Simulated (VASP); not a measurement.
A run of VASP 6.6.1:

Contents of INCAR:

```
ALGO     = Normal         # electronic algorithm
EDIFF    = 1E-7           # SCF threshold, eV
ENCUT    = 520            # plane-wave cutoff, eV
GGA      = PE             # functional
ISIF     = 2              # what is computed and relaxed
ISMEAR   = -1             # smearing method
LASPH    = True           # aspherical terms in the spheres
LCHARG   = True           # write CHGCAR
LELF     = True           # ELF
LREAL    = Auto         
LVHAR    = True         
LWAVE    = False          # write WAVECAR
NBANDS   = 48             # bands
NELM     = 80             # most SCF steps
PREC     = Accurate       # precision mode
SIGMA    = 0.1            # smearing width, eV
```

File KPOINTS:

```
k-points
0
Gamma
  2 2 1
```

File POSCAR:

```
Li
1.0
    6.9800000000      0.0000000000      0.0000000000
    3.4900000000      4.9356050000      0.0000000000
    0.0000000000      0.0000000000     20.8712110000
Li
21
Direct
    0.0000000000      0.0000000000      0.0479128882
    0.5000000000      0.0000000000      0.0479128882
    0.0000002533      0.4999994935      0.0479128882
    0.5000002533      0.4999994935      0.0479128882
   -0.2241313036      0.4936780800      0.1517592822
    0.2337296302      0.5581281322      0.1511076669
   -0.2486706756      0.9807510933      0.1517161606
    0.2723148086      0.9813589216      0.1636033482
   -0.0394071041      0.0111637783      0.2638610668
    0.5479056017     -0.0299659312      0.2734101054
    0.0242521290      0.4812378624      0.2681588529
    0.5091367354      0.4947924317      0.2725380909
   -0.2791237337      0.4975884415      0.3843284417
    0.2602789746      0.5508747155      0.3801216901
   -0.1638961631      0.9306863090      0.3794125794
    0.2027197070      1.0724115889      0.3750908368
    0.0183505437      0.0060782822      0.5070381398
    0.4825226133      0.0240092147      0.4727468857
    0.0015852337      0.4856547475      0.4896409700
    0.4833502097      0.4950760849      0.5051839110
    0.3229254177      0.1573869870      0.5993039886
```

Potentials or basis: VASP PAW PBE potentials, release 64 (Li_sv).

Launch:

```console
$ cat potpaw_PBE.64/Li_sv/POTCAR > POTCAR
$ mpirun -np 1 vasp_std > vasp.out
```

Hardware: 1 thread of Intel(R) Xeon(R) Platinum 8375C CPU @ 2.90GHz (Ice Lake), with other jobs on the host.

**Question.** How long does it take, and how much memory?

**Answer.** Run time: 10 min on 1 thread of Intel(R) Xeon(R) Platinum 8375C CPU @ 2.90GHz (Ice Lake), on a shared host, peak memory 0.74 GiB. Counts: scf iterations 23, k points 4.
